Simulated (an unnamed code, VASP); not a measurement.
Al8H in VASP and in the unnamed code

```
Al H
1.0
     5.71352    0.00000    0.00000
     0.00000    8.08013    0.00000
     0.00000    0.00000   22.24328
Al H
16 2
Direct
  0.25000 0.25000 0.17983
  0.25000 0.75000 0.17983
  0.75000 0.25000 0.17983
  0.75000 0.75000 0.17983
  0.00000 0.00000 0.24405
  0.00000 0.50000 0.24405
  0.50000 0.00000 0.24405
  0.50000 0.50000 0.24405
  0.25000 0.25000 0.31026
  0.25000 0.75000 0.31026
  0.75000 0.25000 0.31026
  0.75000 0.75000 0.31026
  0.00000 0.00000 0.37060
  0.00000 0.50000 0.37060
  0.50000 0.00000 0.37060
  0.50000 0.50000 0.37060
  0.25000 0.15749 0.46276
  0.25000 0.34251 0.46276
```

Alike in both runs: task single point; functional PBE; k mesh 5 × 4 × 1; occupations gaussian, width 0.1 eV; no spin polarisation.

|  | VASP | unnamed code |
| --- | --- | --- |
| version | VASP 6.6.1 | unnamed code |
| potentials or method | VASP PAW PBE potentials, release 64 (Al, H) | scalar-relativistic, plane waves, PAW |
| plane-wave cutoff (eV) | 520 | 420 |
| valence electrons in the cell | 50 | 50 |

The unnamed code gave:

- gap on the k mesh at the Fermi level (eV): none
- rms of the force components (eV/Å): 0.510

**Question.** What did VASP give for the same quantities?

**Answer.** gap on the k mesh at the Fermi level (eV): none; rms of the force components (eV/Å): 0.511.

Atom by atom the forces differ by 0.001 eV/Å (rms over components). A gap of «none» marks a metal or a gap that the smearing closes.

Time and hardware:

|  | VASP | unnamed code |
| --- | --- | --- |
| wall time | not given | 33 s |
| run on | 1 core | 1 thread |
| processor | Intel Xeon Platinum 8259CL (Skylake/Cascade Lake) | Arm Neoverse V2 |
| launch command | `mpirun -np 1 vasp_std > vasp.out` | `dft run input.yaml --threads 1 --pin off --max-ram 3072MiB --backend cpu --events-out ev --progress --plain --runs-dir out` |

Each time is that of a single run on a shared host, so it is rough. A run may also have computed things that aren't shown. The unnamed code was a development build.
